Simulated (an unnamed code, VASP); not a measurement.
## CuO: VASP beside the unnamed code

```
Cu O
1.0
     2.87950    0.00000    0.00000
     0.03907    2.87928    0.00000
     0.01750    0.01724    5.17634
Cu O
2 2
Direct
  0.50000 0.00000 0.50000
  0.00000 0.50000 0.00000
  0.00158 0.99833 0.25011
  0.99842 0.00167 0.74989
```

Alike in both runs: task single point; functional PBE; k mesh 1 × 1 × 1; occupations gaussian, width 0.1 eV; no spin polarisation.

```csv
,VASP,unnamed code
version,VASP 6.6.1,unnamed code
potentials or method,"VASP PAW PBE potentials, release 64 (Cu, O)","scalar-relativistic, plane waves, PAW"
plane-wave cutoff (eV),600,420
valence electrons in the cell,34,50
```

The unnamed code gave:

* gap on the k mesh at the Fermi level (eV): 0.01
* least direct gap on the mesh (eV): 0.01
* pressure (GPa): 5.3
* traceless stress, the component that is largest in VASP (GPa): 21.37
* rms of the force components (eV/Å): 0.009

**Question.** What did VASP give for the same quantities?

**Answer.** gap on the k mesh at the Fermi level (eV): 0.01; least direct gap on the mesh (eV): 0.01; pressure (GPa): 5.2; traceless stress, the component that is largest in VASP (GPa): 22.11; rms of the force components (eV/Å): 0.008.

Atom by atom the forces differ by 0.002 eV/Å (rms over components). VASP's potentials hold 34 valence electrons a cell and the unnamed code's 50, so a difference there can come from the potentials and not from the codes.

The k mesh is coarse, so the values compare programs but aren't converged.

Run times:

- unnamed code: 0.36 s of wall time on 1 thread of an AMD EPYC 9B45 (Zen 5), started by `dft run input.yaml --threads 1 --pin off --max-ram 2560MiB --backend cpu --events-out ev --progress --plain --runs-dir out`.

Each time is that of a single run on a host shared with other jobs, which can slow it. A run may also have computed things that aren't shown. The unnamed code was a development build.
